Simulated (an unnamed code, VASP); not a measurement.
# Two plane-wave programs on Pb

The input INCAR:

```
PREC = Accurate
ENCUT = 520
EDIFF = 1E-6
ISMEAR = 0
SIGMA = 0.15
LREAL = False
LASPH = True
NELM = 80
ALGO = Fast
ISIF = 2
LWAVE = False
LCHARG = False
GGA = PS
NBANDS = 13
```

File KPOINTS:

```
regular mesh
0
Gamma
  16 16 16
```

POSCAR

```
Pb
1.0
    0.0000000000      2.3771825000      2.4698000000
    2.5624175000      0.0000000000      2.4698000000
    2.5624175000      2.3771825000      0.0000000000
Pb
1
Direct
    0.0000000000      0.0000000000      0.0000000000
```

Input for the unnamed code:

```yaml
crystal:
  lattice:
    - [0.0, 2.3771825, 2.4698]
    - [2.5624175, 0.0, 2.4698]
    - [2.5624175, 2.3771825, 0.0]
  atoms:
    - { symbol: Pb, position: [0.0, 0.0, 0.0] }
basis:
  ecutwfc: 420
kpoints:
  mp_grid: { grid: [16, 16, 16] }
hamiltonian:
  xc: pbesol
scf:
  occupations: { method: gaussian, width: 0.15 }
output:
  forces: true
  stress: true
  eigenvalues: true
  write_density: true
  write_potential: true
  elf: true
  volumetric_format: npy
```

Change from the starting cell: strain +0.0375 x Voigt [1, -1, 0, 0, 0, 0], atoms carried along.

Alike in both runs: task single point; functional PBEsol; k mesh 16 × 16 × 16; occupations gaussian, width 0.15 eV; no spin polarisation.

```csv
,VASP,unnamed code
version,VASP 6.6.1,unnamed code
potentials or method,"VASP PAW PBE potentials, release 64 (Pb_d)","scalar-relativistic, plane waves, PAW"
plane-wave cutoff (eV),520,420
valence electrons in the cell,14,14
```

|  | VASP | unnamed code | unnamed code less VASP |
| --- | --- | --- | --- |
| gap on the k mesh at the Fermi level (eV) | none | none | - |
| pressure (GPa) | -0.2 | -0.1 | +0.03 |
| traceless stress, the component that is largest in VASP (GPa) | 0.67 | 0.67 | -0.001 |

VASP's potentials were made for PBE, not for PBEsol. A gap of «none» marks a metal or a gap that the smearing closes.

Neither program's run includes spin-orbit coupling.

Time and hardware:

- unnamed code: 14 s of wall time on 1 thread of an Arm Neoverse V1, started by `dft run input.yaml --threads 1 --pin off --max-ram 2560MiB --backend cpu --events-out ev --progress --plain --runs-dir out`.

Each run was timed once on a host shared with other jobs, which can slow it. A run may also have computed things that aren't shown. The unnamed code was a development build. These times show the scale of the cost.
